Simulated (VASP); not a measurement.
The system is PbO2.

```
CELL_PARAMETERS angstrom
4.94700 0.00000 0.00000
0.00000 5.95100 0.00000
0.00000 0.00000 5.49700
ATOMIC_POSITIONS crystal
Pb 0.00000 0.17800 0.25000
Pb 0.50000 0.32200 0.75000
Pb 0.00000 0.82200 0.75000
Pb 0.50000 0.67800 0.25000
O 0.27600 0.41000 0.42500
O 0.22400 0.09000 0.92500
O 0.77600 0.09000 0.57500
O 0.72400 0.41000 0.07500
O 0.72400 0.59000 0.57500
O 0.77600 0.91000 0.07500
O 0.22400 0.91000 0.42500
O 0.27600 0.59000 0.92500
```

```yaml
Program: VASP 6.6.1
Task: relaxation of cell and atoms
Functional: PBE
Potentials_or_basis: VASP PAW PBE potentials, release 64 (Pb_d, O)
Cutoff: 600 eV
k_mesh: 4 × 4 × 4
Occupations: gaussian, width 0.1 eV
Spin: no spin polarisation
```

At the start: pressure 10.2 GPa; volume 13.49 Å³/atom.

**Question.** How do energy, volume and symmetry change on relaxing?

**Answer.** Over 9 steps the energy falls by 44.5 meV/atom and the volume is 14.37 Å³/atom (+6.5 %); space group Pbcn (No. 60, to 0.1 Å) before and after.

The path:
```tsv
step	energy change (eV)	largest force (eV/Å)	pressure (GPa)	volume (Å³)
1	0.0000	1.0461	10.16	161.83
2	-0.2407	0.5404	-6.30	182.69
3	-0.4859	0.2231	-0.65	173.22
4	-0.4859	0.2341	-0.50	172.99
5	-0.5132	0.1253	0.05	172.25
6	-0.5227	0.1587	0.65	171.47
7	-0.5322	0.0611	-0.14	172.68
8	-0.5324	0.0470	-0.25	172.87
9	-0.5343	0.0325	0.10	172.42
```

Final structure:
```
Pb O
1.0
     5.13542    0.00000    0.00000
     0.00000    6.04482    0.00000
     0.00000    0.00000    5.55425
Pb O
4 8
Direct
  0.00000 0.17863 0.25000
  0.50000 0.32137 0.75000
  0.00000 0.82137 0.75000
  0.50000 0.67864 0.25000
  0.26750 0.40488 0.42797
  0.23250 0.09512 0.92797
  0.76750 0.09512 0.57203
  0.73250 0.40488 0.07203
  0.73250 0.59512 0.57203
  0.76750 0.90488 0.07203
  0.23250 0.90488 0.42797
  0.26750 0.59512 0.92797
```

Cost: the PBE cell relaxation behind this (12 atoms in its input) needed 59 min on one MPI rank of Intel Xeon 8259CL. Launch command: `mpirun -np 1 vasp_std > vasp.out`. The host was shared with other jobs, which can slow a run.
